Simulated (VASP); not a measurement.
# H4C5S3O7 in VASP: a series of runs

Runs on H4C5S3O7. Level: r2SCAN+D3(BJ). Tasks: single point.

Everything below comes from runs of VASP 6.6.1. Logs are shortened: lines on timing, memory, paths and dates and some standing lists are left out, and cuts for length are marked.

## (1) The cell of the first run

The cell holds an amorphous packing of atoms, 38 atoms: a = 9.916 Å, b = 9.916 Å, c = 9.916 Å, α = 90.00°, β = 90.00°, γ = 90.00°.

## (2) Single point, r2SCAN+D3(BJ)

The input, POSCAR:

```
H4C5S3O7
1.0
    9.9159620000      0.0000000000      0.0000000000
    0.0000000000      9.9159620000      0.0000000000
    0.0000000000      0.0000000000      9.9159620000
O C H S
14 10 8 6
Direct
    0.1442724367      0.4647052903      0.6691534316
    0.0945647028      0.6694761436      0.5949800937
    0.5911579734      0.3867098321      0.3617299058
    0.4797719072      0.4912685224      0.1843189798
    0.5675294036      0.9686805980      0.7985609465
    0.6183666295      1.0690642017      0.6016057746
    0.2120318735      0.6515454577      0.2321206959
    0.1686069390      0.8020401853      0.0740119819
    0.7624978797      0.0681426573      0.3478028657
    0.4343703616      0.6778868253      0.9782711955
    1.0350886782      0.5055485287      0.9577991525
    0.0562930757      0.2816166500      0.4508488435
    0.4377588377      0.6318801948      0.5232069264
    0.4063851798      0.3658545686      0.8306001979
    0.1474390483      0.5968760268      0.6785120798
    0.5139995494      0.3956449208      0.2543979091
    0.5417426973      1.0499838543      0.6934475949
    0.1393309091      0.7515660104      0.1804363510
    0.8242770596     -0.0025010181      0.4121234027
    0.5283198947      0.6464929979      0.9240757478
    0.9644046639      0.4888784366      1.0500847018
    0.0856094447      0.2275623888      0.3500820193
    0.4086139096      0.7402811749      0.4907844544
    0.3277342128      0.2849244481      0.8548136832
    0.0846110544      0.4537835058      0.5903915324
    0.2006562752      0.6385966384      0.7688613571
    0.6154521367      0.4780877539      0.3921959362
    0.4881825888      0.2921552140      0.2247588282
    0.6514647797      0.9242572733      0.7746399190
    0.4396446860      1.1007504869      0.7055190409
    0.2909853830      0.6365393494      0.1756864337
    0.0424567984      0.7741255967      0.2397044281
    0.9145859978     -0.1016139433      0.4947275917
    0.6622554625      0.5978744170      0.8540371575
    0.8699912323      0.4542373196      1.1678241607
    0.1533789662      0.1386048071      0.2360033247
    0.3819498300      0.8893842070      0.4431138401
    0.2216930642      0.1755452471      0.8955359046
```

The input, INCAR.step1:

```
SYSTEM = H4C5S3O7
  PREC = Accurate
  ENCUT = 520
  ISMEAR = -1
  SIGMA = 0.02
  LREAL = Auto
  LASPH = .True.
  NELM = 60
  NBANDS = 109
  GGA = PE
  ALGO = Normal
  EDIFF = 1E-4
  LWAVE = .True.
  LCHARG = .False.
```

The input, INCAR.step2:

```
SYSTEM = H4C5S3O7
  PREC = Accurate
  ENCUT = 520
  EDIFF = 1E-6
  ISMEAR = -1
  SIGMA = 0.02
  LREAL = Auto
  LASPH = .True.
  NELM = 60
  ALGO = Normal
  ISIF = 2
  LWAVE = .False.
  LCHARG = .False.
  METAGGA = R2SCAN
  LMIXTAU = .True.
  IVDW = 12
  VDW_S6 = 1.0
  VDW_S8 = 0.78981345
  VDW_A1 = 0.49484001
  VDW_A2 = 5.73083694
  NBANDS = 109
  ISTART = 1
```

The input, KPOINTS:

```
Automatic mesh
0
Gamma
  1 1 1
  0 0 0
```

Potentials or basis: VASP PAW PBE potentials, release 64 (O, C, H, S).

Started as:

```console
cat potpaw_PBE.64/O/POTCAR potpaw_PBE.64/C/POTCAR potpaw_PBE.64/H/POTCAR potpaw_PBE.64/S/POTCAR > POTCAR
cp INCAR.step1 INCAR
mpirun -np 1 vasp_gam > vasp.out
cp INCAR.step2 INCAR
mpirun -np 1 vasp_gam > vasp.out
```

OUTCAR:

```text
SYSTEM = H4C5S3O7
   PREC = Accurate
   ENCUT = 520
   EDIFF = 1E-6
   ISMEAR = -1
   LREAL = Auto
   LASPH = .True.
   NELM = 60
   ISIF = 2
   METAGGA = R2SCAN
   IVDW = 12
   ISTART = 1
 IVDW          = 12

 ion  position               nearest neighbor table
   1  0.144  0.465  0.669-  25 0.99  15 1.31
   2  0.095  0.669  0.595-  15 1.22
   3  0.591  0.387  0.362-  27 0.99  16 1.31
   4  0.480  0.491  0.184-  16 1.22
   5  0.568  0.969  0.799-  29 0.97  17 1.34
   6  0.618  0.069  0.602-  17 1.20
   7  0.212  0.652  0.232-  31 0.97  18 1.33
   8  0.169  0.802  0.074-  18 1.20
   9  0.762  0.068  0.348-  19 1.13
  10  0.434  0.678  0.978-  20 1.12
  11  0.035  0.506  0.958-  21 1.16
  12  0.056  0.282  0.451-  22 1.17
  13  0.438  0.632  0.523-  23 1.16
  14  0.406  0.366  0.831-  24 1.14
  15  0.147  0.597  0.679-  26 1.12   2 1.22   1 1.31
  16  0.514  0.396  0.254-  28 1.10   4 1.22   3 1.31
  17  0.542  0.050  0.693-  30 1.14   6 1.20   5 1.34
  18  0.139  0.752  0.180-  32 1.15   8 1.20   7 1.33
  19  0.824  0.997  0.412-   9 1.13  33 1.56
  20  0.528  0.646  0.924-  10 1.12  34 1.57
  21  0.964  0.489  0.050-  11 1.16  35 1.54
  22  0.086  0.228  0.350-  12 1.17  36 1.58
  23  0.409  0.740  0.491-  13 1.16  37 1.57
  24  0.328  0.285  0.855-  14 1.14  38 1.56
  25  0.085  0.454  0.590-   1 0.99
  26  0.201  0.639  0.769-  15 1.12
  27  0.615  0.478  0.392-   3 0.99
  28  0.488  0.292  0.225-  16 1.10
  29  0.651  0.924  0.775-   5 0.97
  30  0.440  0.101  0.706-  17 1.14
  31  0.291  0.637  0.176-   7 0.97
  32  0.042  0.774  0.240-  18 1.15
  33  0.915  0.898  0.495-  19 1.56
  34  0.662  0.598  0.854-  20 1.57
  35  0.870  0.454  0.168-  21 1.54
  36  0.153  0.139  0.236-  22 1.58
  37  0.382  0.889  0.443-  23 1.57
  38  0.222  0.176  0.896-  24 1.56

  LATTYP: Found a simple cubic cell.
 ALAT       =     9.9159620000

  Lattice vectors:

 A1 = (   9.9159620000,   0.0000000000,   0.0000000000)
 A2 = (   0.0000000000,   9.9159620000,   0.0000000000)
 A3 = (   0.0000000000,   0.0000000000,   9.9159620000)

Analysis of symmetry for initial positions (statically):
=====================================================================
 Subroutine PRICEL returns:
 Original cell was already a primitive cell.

 Routine SETGRP: Setting up the symmetry group for a
 simple cubic supercell.

 Subroutine GETGRP returns: Found  1 space group operations
 (whereof  1 operations were pure point group operations)
 out of a pool of 48 trial point group operations.

The static configuration has the point symmetry C_1 .

Analysis of symmetry for dynamics (positions and initial velocities):
=====================================================================
 Subroutine PRICEL returns:
 Original cell was already a primitive cell.

 Routine SETGRP: Setting up the symmetry group for a
 simple cubic supercell.

 Subroutine GETGRP returns: Found  1 space group operations
 (whereof  1 operations were pure point group operations)
 out of a pool of 48 trial point group operations.

The dynamic configuration has the point symmetry C_1 .

 Subroutine INISYM returns: Found  1 space group operations
 (whereof  1 operations are pure point group operations),
 and found     1 'primitive' translations

----------------------------------------------------------------------------------------

                                     Primitive cell

  volume of cell :     974.9999

  direct lattice vectors                    reciprocal lattice vectors
     9.915962000  0.000000000  0.000000000     0.100847502  0.000000000  0.000000000
     0.000000000  9.915962000  0.000000000     0.000000000  0.100847502  0.000000000
     0.000000000  0.000000000  9.915962000     0.000000000  0.000000000  0.100847502

  length of vectors
     9.915962000  9.915962000  9.915962000     0.100847502  0.100847502  0.100847502

  position of ions in fractional coordinates (direct lattice)
     0.144272437  0.464705290  0.669153432
     0.094564703  0.669476144  0.594980094
     0.591157973  0.386709832  0.361729906
     0.479771907  0.491268522  0.184318980
     0.567529404  0.968680598  0.798560946
     0.618366630  0.069064202  0.601605775
[... 30 lines left out ...]
     0.381949830  0.889384207  0.443113840
     0.221693064  0.175545247  0.895535905

  ion indices of the primitive-cell ions
   primitive index   ion index
                 1           1
                 2           2
                 3           3
                 4           4
                 5           5
                 6           6
[... 30 lines left out ...]
                37          37
                38          38

----------------------------------------------------------------------------------------

 KPOINTS: Automatic mesh

Automatic generation of k-mesh.
 Grid dimensions read from file:
 generate k-points for:    1    1    1

 Generating k-lattice:

  Cartesian coordinates                     Fractional coordinates (reciprocal lattice)
     0.100847502  0.000000000  0.000000000     1.000000000  0.000000000  0.000000000
     0.000000000  0.100847502  0.000000000     0.000000000  1.000000000  0.000000000
     0.000000000  0.000000000  0.100847502     0.000000000  0.000000000  1.000000000

  Length of vectors
     0.100847502  0.100847502  0.100847502

  Shift w.r.t. Gamma in fractional coordinates (k-lattice)
     0.000000000  0.000000000  0.000000000

 Subroutine IBZKPT returns following result:
 ===========================================

 Found      1 irreducible k-points:

 Following reciprocal coordinates:
            Coordinates               Weight
  0.000000  0.000000  0.000000      1.000000
   k-points           NKPTS =      1   k-points in BZ     NKDIM =      1   number of bands    NBANDS=    109
   number of dos      NEDOS =    301   number of ions     NIONS =     38
   total plane-waves  NPLWV = 512000
   dimension x,y,z NGX =    80 NGY =   80 NGZ =   80
   dimension x,y,z NGXF=   160 NGYF=  160 NGZF=  160
   ions per type =              14  10   8   6
   NGX,Y,Z   is equivalent  to a cutoff of  13.41, 13.41, 13.41 a.u.
   NGXF,Y,Z  is equivalent  to a cutoff of  26.82, 26.82, 26.82 a.u.
 SYSTEM =  H4C5S3O7
   PREC   = accura    normal or accurate (medium, high low for compatibility)
   ISTART =      1    job   : 0-new  1-cont  2-samecut
   ICHARG =      0    charge: 1-file 2-atom 10-const
   ISPIN  =      1    spin polarized calculation?
   LNONCOLLINEAR =      F non collinear calculations
   LSORBIT =      F    spin-orbit coupling
   LASPH  =      T    aspherical Exc in radial PAW
   ENCUT  =  520.0 eV  38.22 Ry    6.18 a.u.  18.44 18.44 18.44*2*pi/ulx,y,z
   NELM   =     60;   NELMIN=  2; NELMDL=  0     # of ELM steps
   EDIFF  = 0.1E-05   stopping-criterion for ELM
   LREAL  =      T    real-space projection
   EDIFFG = 0.1E-04   stopping-criterion for IOM
   NSW    =      0    number of steps for IOM
   IBRION =     -1    ionic relax: 0-MD 1-quasi-New 2-CG
   NFREE  =      0    steps in history (QN), initial steepest desc. (CG)
   ISIF   =      2    stress and relaxation
   ISYM   =      2    0-nonsym 1-usesym 2-fastsym
   POTIM  = 0.5000    time-step for ionic-motion
   TEBEG  =    0.0;   TEEND  =   0.0 temperature during run
   PSTRESS=    0.0 pullay stress
   NELECT =     168.0000    total number of electrons
   NUPDOWN=      -1.0000    fix difference up-down
   EMIN   =  10.00;   EMAX   =-10.00  energy-range for DOS
   EFERMI =   0.00;   METHOD = LEGACY
   ISMEAR =    -1;   SIGMA  =   0.02  broadening in eV -4-tet -1-fermi 0-gaus
   EFERMI_NEDOS =   21; number of points for ismear=-14 and -15
   IALGO  =     38    algorithm
   IMIX   =      4    mixing-type and parameters
     AMIX     =   0.40;   BMIX     =  1.00
     AMIX_MAG =   1.60;   BMIX_MAG =  1.00
  volume/ion in A,a.u.               =      25.66       173.15
  Fermi-wavevector in a.u.,A,eV,Ry     =   0.910982  1.721506 11.291311  0.829888
  Thomas-Fermi vector in A             =   2.035208
   LORBIT       =      0    0 simple, 1 ext, 2 COOP (PROOUT), +10 PAW based schemes
   METAGGA = R2SCAN    functional components
   LHFCALC =     F    Hartree Fock is set to
   AEXX    =    0.0000 exact exchange contribution
   IVDW    =    12    specifies the selected vdW correction
   LEPSILON=     F    determine dielectric tensor
   LRPA    =     F    only Hartree local field effects (RPA)
 non-spin polarized calculation
  energy-cutoff  :      520.00
  volume of cell :      975.00
 maximum number of plane-waves:     13073
 NGX is ok and might be reduce to    80
   NGX = 37   NGY = 37   NGZ = 37

 number of electron     167.9999979 magnetization

 Free energy of the ion-electron system (eV)
  ---------------------------------------------------
  ext. energy  EPLUGINS =         0.00000000
  ---------------------------------------------------
  free energy    TOTEN  =      -282.67932275 eV

  energy without entropy =     -282.67932275  energy(sigma->0) =     -282.67932275

 E-fermi :  -3.1618     XC(G=0):  -5.5216

 val. band max:       -3.7352409649   @ k =   0.0000   0.0000   0.0000
 cond. band min:       0.5231252865   @ k =   0.0000   0.0000   0.0000
 fundamental gap:      4.2583662514
 Fermi energy:        -3.1617719730

 k-point     1 :       0.0000    0.0000    0.0000
  band No.  band energies     occupation
      1     -27.7264      2.00000
      2     -27.3407      2.00000
      3     -27.3148      2.00000
      4     -27.2608      2.00000
      5     -27.2405      2.00000
      6     -27.0770      2.00000
[... 88 lines left out ...]
     95       1.7315      0.00000
     96       1.8182      0.00000
 [bands above 96 left out]

------------------------ aborting loop because EDIFF is reached ----------------------------------------

 Edisp (eV)   -0.90518

 E8    (eV) :    -0.1869

  FORCE on cell =-STRESS in cart. coord.  units (eV):
  Direction    XX          YY          ZZ          XY          YZ          ZX
  --------------------------------------------------------------------------------------
  -------------------------------------------------------------------------------------
  Total       2.09458     2.20255     2.15161     0.60234    -2.82792    -0.56840
  in kB       3.44194     3.61936     3.53565     0.98980    -4.64700    -0.93403
  external pressure =        3.53 kB  Pullay stress =        0.00 kB

 VOLUME and BASIS-vectors are now :
 -----------------------------------------------------------------------------
  energy-cutoff  :      520.00
  volume of cell :      975.00
      direct lattice vectors                 reciprocal lattice vectors
     9.915962000  0.000000000  0.000000000     0.100847502  0.000000000  0.000000000
     0.000000000  9.915962000  0.000000000     0.000000000  0.100847502  0.000000000
     0.000000000  0.000000000  9.915962000     0.000000000  0.000000000  0.100847502

 POSITION                                       TOTAL-FORCE (eV/Angst)
 -----------------------------------------------------------------------------------
      1.43060      4.60800      6.63530        -0.433668     -0.587530     -0.273260
      0.93770      6.63850      5.89980        -0.054803      0.183736      0.017834
      5.86190      3.83460      3.58690         0.449738      1.450945      0.806215
      4.75740      4.87140      1.82770         0.481402     -0.046529      1.370480
      5.62760      9.60540      7.91850        -0.194627     -0.148064     -0.166006
      6.13170      0.68484      5.96550         0.199523      0.083283     -0.405712
[... 30 lines left out ...]
      3.78740      8.81910      4.39390        -0.013036     -1.135588      0.364398
      2.19830      1.74070      8.88010         0.330813      0.243935     -0.331713
 -----------------------------------------------------------------------------------
    total drift:                               -0.034707      0.015544     -0.017730

  FREE ENERGIE OF THE ION-ELECTRON SYSTEM (eV)
  ---------------------------------------------------
  free  energy   TOTEN  =      -283.5845009316 eV

  energy  without entropy=     -283.5845009316  energy(sigma->0) =     -283.58450093
```

Wall time 7.5 min (1 thread of Intel Xeon 6975P-C (Granite Rapids), shared host); peak memory 1.1 GiB.

What came out:

| Quantity | Value |
| --- | --- |
| Free energy | -283.5845 eV |
| Pressure | 0.4 GPa |
| Largest force | 5.826 eV/Å |
| Band gap on the k mesh | 4.26 eV |
| Dispersion energy per atom | -0.024 eV |

Forces in eV/Å, atoms in the order of the input:
```
O   -0.434 -0.588 -0.273
O   -0.055  0.184  0.018
O    0.450  1.451  0.806
O    0.481 -0.047  1.370
O   -0.195 -0.148 -0.166
O    0.200  0.083 -0.406
O   -0.083 -0.460  1.049
O   -0.212  1.000 -0.502
O   -2.332  2.702 -2.428
O   -4.350  1.577  2.210
O    0.191  0.337 -0.136
O   -0.606  0.301 -0.550
O    0.039 -1.016  0.345
O    1.616  1.629 -0.672
C    0.357  1.675  0.567
C   -0.763 -0.904 -2.091
C   -1.216  0.832  0.480
C   -1.119 -0.271 -0.025
C    2.412 -2.709  2.322
C    4.943 -1.836 -2.478
C    0.323 -0.362 -0.544
C    1.608 -1.266 -0.046
C   -0.090  2.095 -0.824
C   -2.039 -1.826  0.967
H    0.395 -0.678  0.170
H   -0.176 -0.609 -0.472
H   -0.078 -0.370  0.005
H   -0.226 -0.115  0.036
H    0.282 -0.174  0.250
H    0.995 -0.605 -0.084
H    0.101 -0.028 -0.139
H    1.373 -0.293 -0.380
S   -0.035  0.001  0.014
S   -0.536  0.378  0.144
S   -0.489 -0.005  0.745
S   -1.050  0.956  0.685
S   -0.013 -1.136  0.364
S    0.331  0.244 -0.332
```

Stress tensor (GPa, compression positive):
```
 0.34  0.10 -0.09
 0.10  0.36 -0.46
-0.09 -0.46  0.35
```

Caveat: the k points lie up to 0.63 Å⁻¹ apart; the PAW data sets were made with another functional, which shifts forces and pressure a little.

(Continued in part 2 of 2.)
